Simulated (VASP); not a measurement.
The system is As.

```xyz
2
Lattice="1.8798 1.0853 3.4858 -1.8798 1.0853 3.4858 0.0000 -2.1705 3.4858" Properties=species:S:1:pos:R:3 pbc="T T T"
As    0.0000    0.0000    2.3795
As    0.0000    0.0000    8.0778
```

| Quantity | Value |
| --- | --- |
| Program | VASP 6.6.1 |
| Task | relaxation of cell and atoms |
| Functional | LDA |
| Potentials or basis | VASP PAW LDA potentials, release 64 (As) |
| Cutoff | 600 eV |
| k mesh | 14 × 14 × 14 |
| Occupations | gaussian, width 0.05 eV |
| Spin | no spin polarisation |

At the start: pressure -1.1 GPa; volume 21.33 Å³/atom.

Question: How do energy, volume and symmetry change on relaxing?

Answer: Over 9 steps the energy falls by 8.7 meV/atom and the volume is 20.43 Å³/atom (-4.2 %); space group R-3m (No. 166, to 0.1 Å) before and after.

Step by step:
| step | energy change (eV) | largest force (eV/Å) | pressure (GPa) | volume (Å³) |
| --- | --- | --- | --- | --- |
| 1 | 0.0000 | 0.1354 | -1.12 | 42.67 |
| 2 | -0.0067 | 0.1925 | 0.17 | 41.75 |
| 3 | -0.0076 | 0.2225 | 0.90 | 41.28 |
| 4 | -0.0118 | 0.1416 | 0.71 | 41.12 |
| 5 | -0.0166 | 0.0716 | 0.26 | 40.64 |
| 6 | -0.0166 | 0.0536 | 0.29 | 40.68 |
| 7 | -0.0172 | 0.0369 | 0.03 | 40.82 |
| 8 | -0.0174 | 0.0238 | -0.17 | 40.93 |
| 9 | -0.0175 | 0.0071 | 0.02 | 40.86 |

Final structure:
```
As
1.0
     1.88289    1.08709    3.32720
    -1.88289    1.08709    3.32720
     0.00000   -2.17417    3.32720
As
2
Direct
  0.23087 0.23087 0.23087
  0.76913 0.76913 0.76913
```

The LDA cell relaxation behind this (2 atoms in its input) needed 5.4 min of wall time on one MPI rank of AMD EPYC 9R45 (Zen 5). The command was `mpirun -np 1 vasp_std > vasp.out`. The host was shared with other jobs.
